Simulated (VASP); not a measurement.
Wanted: the native input for a VASP 6.6.1 run.

| Quantity | Value |
| --- | --- |
| Task | single point |
| Functional | PBEsol |
| Potentials or basis | VASP PAW PBE potentials, release 64 (Ac, As) |
| Cutoff | 520 eV |
| k mesh | 6 × 6 × 4 |
| Occupations | gaussian, width 0.05 eV |
| Spin | no spin polarisation |
| Dipole correction | no |
| Further INCAR settings | ALGO = Normal; EDIFF = 1e-07; NBANDS = 15 |

The structure of AcAs lies in POSCAR:

```
AcAs
1.0
    4.3656898090      0.0000000000      0.0000000000
   -2.1828449045      3.7807982797      0.0000000000
    0.0000000000      0.0000000000      4.2606969594
Ac As
1 1
Direct
    0.0000000000      0.0000000000      0.0000000000
    0.6666666667      0.3333333333      0.5000000000
```

One way to write it, as run:

INCAR

```
SYSTEM = AcAs
  PREC = Accurate
  ENCUT = 520
  EDIFF = 1E-7
  ISMEAR = 0
  SIGMA = 0.05
  LREAL = .False.
  LASPH = .True.
  NELM = 100
  ALGO = Normal
  ISIF = 2
  LWAVE = .False.
  LCHARG = .False.
  GGA = PS
  NBANDS = 15
```

KPOINTS

```
regular mesh
0
Gamma
  6 6 4
  0 0 0
```

Potentials or basis: VASP PAW PBE potentials, release 64 (Ac, As).

Launch:

```sh
$ cat potpaw_PBE.64/Ac/POTCAR potpaw_PBE.64/As/POTCAR > POTCAR
$ mpirun -np 1 vasp_std > vasp.out
```

It gave:

- Pressure: -4.9 GPa
- Band gap on the k mesh: 0.16 eV (least direct gap 0.28 eV)

Caveat: the stress differs along the axes, from -10 to -2 GPa; the PAW data sets were made with another functional, which shifts forces and pressure a little; spin-orbit coupling is left out, which moves the levels of the heavy elements.

Run time: 9.5 s on 1 thread of Intel(R) Xeon(R) 6975P-C (Granite Rapids), with other jobs on the host, peak memory 0.19 GiB.
